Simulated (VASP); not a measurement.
# Al5In3Sb5As3 (an interface model) in VASP: further runs

Runs on Al5In3Sb5As3 (an interface model). Level: PBEsol. Tasks: single point.

Program: VASP 6.6.1. These are calculated values, not measurements. Logs are shortened: lines on timing, memory, paths and dates and some standing lists are left out, and cuts for length are marked.

**1. The cell of the first run**

The cell holds layers of an interface, 16 atoms: a = 4.304 Å, b = 4.304 Å, c = 24.637 Å, α = 90.00°, β = 90.00°, γ = 90.00°.

**2. Single point, PBEsol**

The input, INCAR:

```
SYSTEM = Al5In3Sb5As3
PREC     = Accurate       ! precision mode
ENCUT    = 400            ! plane-wave cutoff, eV
EDIFF    = 1E-6           ! SCF threshold, eV
ISMEAR   = -1             ! smearing method
SIGMA    = 0.05           ! smearing width, eV
LREAL    = .FALSE.        ! projectors in reciprocal space
LASPH    = .TRUE.         ! aspherical terms in the spheres
NELM     = 120            ! most SCF steps
ALGO     = Normal         ! electronic algorithm
ISIF     = 2              ! what is computed and relaxed
LWAVE    = .FALSE.        ! write WAVECAR
LCHARG   = .TRUE.         ! write CHGCAR
GGA      = PS             ! functional
LELF     = .TRUE.         ! ELF
LVHAR    = .TRUE.       
NBANDS   = 61             ! bands
GGA_COMPAT= .FALSE.
```

The input, KPOINTS:

```
regular mesh
0
G
  6 6 1
  0 0 0
```

The input, POSCAR:

```
Al5In3Sb5As3
1.0
    3.0436690000      3.0436690000      0.0000000000
   -3.0436690000      3.0436690000      0.0000000000
    0.0000000000      0.0000000000     24.6367180130
In Al As Sb
3 5 3 5
Direct
    0.0000000000      0.0000000000      0.0050750000
    0.0000000000      0.0000000000      0.2518600000
    0.5000000000      0.5000000000      0.1285680000
    0.0000000000      0.0000000000      0.4928330000
    0.0000000000      0.0000000000      0.7452430000
    0.5000000000      0.5000000000      0.3670020000
    0.5000000000      0.5000000000      0.6190390000
    0.5000000000      0.5000000000      0.8715700000
    0.5000000000      0.0000000000      0.0667760000
    0.5000000000      0.0000000000      0.3143630000
    0.0000000000      0.5000000000      0.1902260000
    0.5000000000      0.0000000000      0.5559610000
    0.5000000000      0.0000000000      0.8083450000
    0.0000000000      0.5000000000      0.4298950000
    0.0000000000      0.5000000000      0.6821280000
    0.0000000000      0.5000000000      0.9338990000
```

Potentials or basis: VASP PAW PBE potentials, release 64 (In_d, Al, As, Sb).

Launch:

```sh
cat potpaw_PBE.64/In_d/POTCAR potpaw_PBE.64/Al/POTCAR potpaw_PBE.64/As/POTCAR potpaw_PBE.64/Sb/POTCAR > POTCAR
mpirun -np 1 vasp_std > vasp.out
```

OUTCAR:

```text
SYSTEM = Al5In3Sb5As3
   PREC = Accurate
   ENCUT = 400
   EDIFF = 1E-6
   ISMEAR = -1
   LREAL = .FALSE.
   LASPH = .TRUE.
   NELM = 120
   ISIF = 2
   GGA = PS

 ion  position               nearest neighbor table
   1  0.000  0.000  0.005-   9 2.63   9 2.63  16 2.78  16 2.78
   2  0.000  0.000  0.252-  11 2.63  11 2.63  10 2.65  10 2.65
   3  0.500  0.500  0.129-  11 2.63  11 2.63   9 2.64   9 2.64
   4  0.000  0.000  0.493-  14 2.65  14 2.65  12 2.66  12 2.66
   5  0.000  0.000  0.745-  13 2.65  13 2.65  15 2.66  15 2.66
   6  0.500  0.500  0.367-  10 2.51  10 2.51  14 2.65  14 2.65
[... 8 lines left out ...]
  15  0.000  0.500  0.682-   7 2.65   7 2.65   5 2.66   5 2.66
  16  0.000  0.500  0.934-   8 2.64   8 2.64   1 2.78   1 2.78

  LATTYP: Found a simple tetragonal cell.
 ALAT       =     4.3043979792
 C/A-ratio  =     5.7236152726

  Lattice vectors:

 A1 = (   3.0436690000,   3.0436690000,   0.0000000000)
 A2 = (  -3.0436690000,   3.0436690000,   0.0000000000)
 A3 = (   0.0000000000,   0.0000000000,  24.6367180130)

Analysis of symmetry for initial positions (statically):
=====================================================================
 Subroutine PRICEL returns:
 Original cell was already a primitive cell.

 Routine SETGRP: Setting up the symmetry group for a
 simple tetragonal supercell.

 Subroutine GETGRP returns: Found  4 space group operations
 (whereof  4 operations were pure point group operations)
 out of a pool of 16 trial point group operations.

The static configuration has the point symmetry C_2v.

Analysis of symmetry for dynamics (positions and initial velocities):
=====================================================================
 Subroutine PRICEL returns:
 Original cell was already a primitive cell.

 Routine SETGRP: Setting up the symmetry group for a
 simple tetragonal supercell.

 Subroutine GETGRP returns: Found  4 space group operations
 (whereof  4 operations were pure point group operations)
 out of a pool of 16 trial point group operations.

The dynamic configuration has the point symmetry C_2v.

 Subroutine INISYM returns: Found  4 space group operations
 (whereof  4 operations are pure point group operations),
 and found     1 'primitive' translations

----------------------------------------------------------------------------------------

                                     Primitive cell

  volume of cell :     456.4652

  direct lattice vectors                    reciprocal lattice vectors
     3.043669000  3.043669000  0.000000000     0.164275419  0.164275419  0.000000000
    -3.043669000  3.043669000  0.000000000    -0.164275419  0.164275419  0.000000000
     0.000000000  0.000000000 24.636718013     0.000000000  0.000000000  0.040589822

  length of vectors
     4.304397979  4.304397979 24.636718013     0.232320525  0.232320525  0.040589822

  position of ions in fractional coordinates (direct lattice)
     0.000000000  0.000000000  0.005075000
     0.000000000  0.000000000  0.251860000
     0.500000000  0.500000000  0.128568000
     0.000000000  0.000000000  0.492833000
     0.000000000  0.000000000  0.745243000
     0.500000000  0.500000000  0.367002000
[... 8 lines left out ...]
     0.000000000  0.500000000  0.682128000
     0.000000000  0.500000000  0.933899000

  ion indices of the primitive-cell ions
   primitive index   ion index
                 1           1
                 2           2
                 3           3
                 4           4
                 5           5
                 6           6
[... 8 lines left out ...]
                15          15
                16          16

----------------------------------------------------------------------------------------

 KPOINTS: regular mesh

Automatic generation of k-mesh.
 Grid dimensions read from file:
 generate k-points for:    6    6    1

 Generating k-lattice:

  Cartesian coordinates                     Fractional coordinates (reciprocal lattice)
     0.027379236  0.027379236  0.000000000     0.166666667  0.000000000  0.000000000
    -0.027379236  0.027379236  0.000000000     0.000000000  0.166666667  0.000000000
     0.000000000  0.000000000  0.040589822     0.000000000  0.000000000  1.000000000

  Length of vectors
     0.038720088  0.038720088  0.040589822

  Shift w.r.t. Gamma in fractional coordinates (k-lattice)
     0.000000000  0.000000000  0.000000000

 Subroutine IBZKPT returns following result:
 ===========================================

 Found     16 irreducible k-points:

 Following reciprocal coordinates:
            Coordinates               Weight
  0.000000  0.000000  0.000000      1.000000
  0.166667  0.000000  0.000000      2.000000
  0.000000  0.166667  0.000000      2.000000
  0.333333  0.000000  0.000000      2.000000
  0.000000  0.333333  0.000000      2.000000
  0.500000  0.000000  0.000000      1.000000
[... 8 lines left out ...]
 -0.333333  0.500000  0.000000      2.000000
  0.500000  0.500000  0.000000      1.000000
   k-points           NKPTS =     16   k-points in BZ     NKDIM =     16   number of bands    NBANDS=     61
   number of dos      NEDOS =    301   number of ions     NIONS =     16
   total plane-waves  NPLWV = 127008
   dimension x,y,z NGX =    28 NGY =   28 NGZ =  162
   dimension x,y,z NGXF=    56 NGYF=   56 NGZF=  324
   ions per type =               3   5   3   5
   NGX,Y,Z   is equivalent  to a cutoff of  10.81, 10.81, 10.93 a.u.
   NGXF,Y,Z  is equivalent  to a cutoff of  21.63, 21.63, 21.86 a.u.
 SYSTEM =  Al5In3Sb5As3
   PREC   = accura    normal or accurate (medium, high low for compatibility)
   ISTART =      0    job   : 0-new  1-cont  2-samecut
   ICHARG =      2    charge: 1-file 2-atom 10-const
   ISPIN  =      1    spin polarized calculation?
   LNONCOLLINEAR =      F non collinear calculations
   LSORBIT =      F    spin-orbit coupling
   LASPH  =      T    aspherical Exc in radial PAW
   ENCUT  =  400.0 eV  29.40 Ry    5.42 a.u.   7.02  7.02 40.18*2*pi/ulx,y,z
   NELM   =    120;   NELMIN=  2; NELMDL= -5     # of ELM steps
   EDIFF  = 0.1E-05   stopping-criterion for ELM
   LREAL  =      F    real-space projection
   EDIFFG = 0.1E-04   stopping-criterion for IOM
   NSW    =      0    number of steps for IOM
   IBRION =     -1    ionic relax: 0-MD 1-quasi-New 2-CG
   NFREE  =      0    steps in history (QN), initial steepest desc. (CG)
   ISIF   =      2    stress and relaxation
   ISYM   =      2    0-nonsym 1-usesym 2-fastsym
   POTIM  = 0.5000    time-step for ionic-motion
   TEBEG  =    0.0;   TEEND  =   0.0 temperature during run
   PSTRESS=    0.0 pullay stress
   NELECT =      94.0000    total number of electrons
   NUPDOWN=      -1.0000    fix difference up-down
   EMIN   =  10.00;   EMAX   =-10.00  energy-range for DOS
   EFERMI =   0.00;   METHOD = LEGACY
   ISMEAR =    -1;   SIGMA  =   0.05  broadening in eV -4-tet -1-fermi 0-gaus
   EFERMI_NEDOS =   21; number of points for ismear=-14 and -15
   IALGO  =     38    algorithm
   IMIX   =      4    mixing-type and parameters
     AMIX     =   0.40;   BMIX     =  1.00
     AMIX_MAG =   1.60;   BMIX_MAG =  1.00
  volume/ion in A,a.u.               =      28.53       192.52
  Fermi-wavevector in a.u.,A,eV,Ry     =   0.966752  1.826896 12.716122  0.934609
  Thomas-Fermi vector in A             =   2.096580
   LORBIT       =      0    0 simple, 1 ext, 2 COOP (PROOUT), +10 PAW based schemes
   GGA     = PS    functional components
   LHFCALC =     F    Hartree Fock is set to
   AEXX    =    0.0000 exact exchange contribution
   IVDW    =     0    specifies the selected vdW correction
   LEPSILON=     F    determine dielectric tensor
   LRPA    =     F    only Hartree local field effects (RPA)
 non-spin polarized calculation
  energy-cutoff  :      400.00
  volume of cell :      456.47
 maximum number of plane-waves:      8328
   NGX = 15   NGY = 15   NGZ = 81

 number of electron      93.9999982 magnetization

 Free energy of the ion-electron system (eV)
  ---------------------------------------------------
  ext. energy  EPLUGINS =         0.00000000
  ---------------------------------------------------
  free energy    TOTEN  =       -69.80054850 eV

  energy without entropy =      -69.80014845  energy(sigma->0) =      -69.80034847

 E-fermi :   4.9661     XC(G=0):  -8.9611

 val. band max:        4.7124274865   @ k =   0.0000   0.0000   0.0000
 cond. band min:       5.1878894316   @ k =   0.0000   0.0000   0.0000
 fundamental gap:      0.4754619452
 Fermi energy:         4.9661040357

 k-point     1 :       0.0000    0.0000    0.0000
  band No.  band energies     occupation
      1      -9.9450      2.00000
      2      -9.8716      2.00000
      3      -9.8013      2.00000
      4      -9.7893      2.00000
      5      -9.7862      2.00000
      6      -9.7541      2.00000
[... 51 lines left out ...]
     58       7.0349      0.00000
     59       7.3167      0.00000

 k-point     2 :       0.1667    0.0000    0.0000
  band No.  band energies     occupation
      1      -9.9379      2.00000
      2      -9.8709      2.00000
      3      -9.8154      2.00000
      4      -9.7865      2.00000
      5      -9.7823      2.00000
      6      -9.7600      2.00000
[... 51 lines left out ...]
     58       7.7150      0.00000
     59       7.9144      0.00000

 k-point     3 :       0.0000    0.1667    0.0000
  band No.  band energies     occupation
      1      -9.9384      2.00000
      2      -9.8718      2.00000
      3      -9.8100      2.00000
      4      -9.7875      2.00000
      5      -9.7830      2.00000
      6      -9.7628      2.00000
[... 741 lines left out ...]
      4      -9.7909      2.00000
      5      -9.7456      2.00000
      6      -9.7405      2.00000
[... 51 lines left out ...]
     58       7.9955      0.00000
     59       8.0597      0.00000

 k-point    16 :       0.5000    0.5000    0.0000
  band No.  band energies     occupation
      1      -9.9696      2.00000
      2      -9.9478      2.00000
      3      -9.8588      2.00000
      4      -9.7891      2.00000
      5      -9.7400      2.00000
      6      -9.7288      2.00000
[... 51 lines left out ...]
     58       7.1056      0.00000
     59       7.2132      0.00000
 [bands above 59 left out]

------------------------ aborting loop because EDIFF is reached ----------------------------------------

  FORCE on cell =-STRESS in cart. coord.  units (eV):
  Direction    XX          YY          ZZ          XY          YZ          ZX
  --------------------------------------------------------------------------------------
  -------------------------------------------------------------------------------------
  Total        2.3273235      2.3273235      0.6030806      0.2749412      0.0000000      0.0000000
  in kB        8.1688260      8.1688260      2.1167922      0.9650342      0.0000000      0.0000000
  external PRESSURE =       6.1514814 kB  Pullay stress =       0.0000000 kB

 VOLUME and BASIS-vectors are now :
 -----------------------------------------------------------------------------
  energy-cutoff  :      400.00
  volume of cell :      456.47
      direct lattice vectors                 reciprocal lattice vectors
     3.043669000  3.043669000  0.000000000     0.164275419  0.164275419  0.000000000
    -3.043669000  3.043669000  0.000000000    -0.164275419  0.164275419  0.000000000
     0.000000000  0.000000000 24.636718013     0.000000000  0.000000000  0.040589822

 POSITION                                       TOTAL-FORCE (eV/Angst)
 -----------------------------------------------------------------------------------
      0.00000      0.00000      0.12503        -0.000000     -0.000000     -0.003483
      0.00000      0.00000      6.20500         0.000000      0.000000      0.003156
      0.00000      3.04367      3.16749        -0.000000     -0.000000      0.000730
      0.00000      0.00000     12.14179        -0.000000     -0.000000      0.001472
      0.00000      0.00000     18.36034        -0.000000     -0.000000      0.000194
      0.00000      3.04367      9.04172        -0.000000     -0.000000     -0.022856
[... 8 lines left out ...]
     -1.52183      1.52183     16.80540        -0.000000     -0.000000     -0.000496
     -1.52183      1.52183     23.00821        -0.000000     -0.000000      0.028113
 -----------------------------------------------------------------------------------
    total drift:                                0.000000      0.000000      0.002141

  FREE ENERGIE OF THE ION-ELECTRON SYSTEM (eV)
  ---------------------------------------------------
  free  energy   TOTEN  =       -69.8005484963 eV

  energy  without entropy=      -69.8001484510  energy(sigma->0) =      -69.80034847
```

It took 14 min on 1 thread of Oxide Virtual Turin-like, shared host; peak memory 0.49 GiB.

What came out:

- Free energy: -69.8005 eV
- Pressure: 0.6 GPa
- Largest force: 0.028 eV/Å
- Band gap on the k mesh: 0.48 eV

Forces on the atoms (eV/Å):
```
In   0.000  0.000 -0.003
In   0.000  0.000  0.003
In   0.000  0.000  0.001
Al   0.000  0.000  0.001
Al   0.000  0.000  0.000
Al   0.000  0.000 -0.023
Al   0.000  0.000  0.000
Al   0.000  0.000  0.004
As   0.000  0.000 -0.001
As   0.000  0.000 -0.005
As   0.000  0.000 -0.001
Sb   0.000  0.000  0.000
Sb   0.000  0.000 -0.001
Sb   0.000  0.000 -0.002
Sb   0.000  0.000  0.000
Sb   0.000  0.000  0.028
```

Caveat: semilocal functionals underestimate gaps, and a narrow one can read as zero; the PAW data sets were made with another functional, which shifts forces and pressure a little; spin-orbit coupling is left out, which moves the levels of the heavy elements.

(Continued in part 2 of 2.)
